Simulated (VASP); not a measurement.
Write the native input for VASP 6.6.1 that does the following.

```yaml
Task: single point
Functional: PBE
Potentials_or_basis: VASP PAW PBE potentials, release 64 (Ge_d, As)
Cutoff: 500 eV
k_mesh: 4 × 4 × 3
Occupations: gaussian, width 0.2 eV
Spin: no spin polarisation
Dipole_correction: no
Further_INCAR_settings: ALGO = Normal; EDIFF = 1e-06; NBANDS = 42
```

The structure of Ge2As lies in POSCAR:

```
Ge2As
1.0
    4.8582529576      0.0000000000      0.0000000000
    0.0000000000      4.8582529576      0.0000000000
    0.0000000000      0.0000000000      5.5114011688
Ge As
4 2
Direct
    0.5000000000      0.5000000000      0.0000000000
    0.5000000000      0.0000000000      0.7323505299
    0.0000000000      0.0000000000      0.0000000000
    0.0000000000      0.5000000000      0.2676494701
    0.5000000000      0.0000000000      0.2435538606
    0.0000000000      0.5000000000      0.7564461394
```

The input as run:

INCAR

```
PREC = Accurate ; ENCUT = 500
EDIFF = 1E-6 ; ISMEAR = 0
SIGMA = 0.2 ; LREAL = False
LASPH = True ; NELM = 120
ALGO = Normal ; ISIF = 2
LWAVE = False ; LCHARG = True
GGA = PE ; LELF = True
LVHAR = True ; NBANDS = 42
GGA_COMPAT = False
```

KPOINTS

```
Automatic mesh
0
Gamma
  4 4 3
```

Potentials or basis: VASP PAW PBE potentials, release 64 (Ge_d, As).

Launch:

```bash
$ cat potpaw_PBE.64/Ge_d/POTCAR potpaw_PBE.64/As/POTCAR > POTCAR
$ mpirun -np 1 vasp_std > vasp.out
```

It gave:

```
Pressure               : 0.5 GPa
Largest force          : 0.027 eV/Å
Band gap on the k mesh : zero (bands 33 and 34 overlap by 2.41 eV)
```

Caveat: the k points lie up to 0.38 Å⁻¹ apart, too coarse for converged energies and pressures of a metal.

Wall time 57 s on 1 thread of Intel Xeon 8481C, on a shared host, peak memory 0.23 GiB.
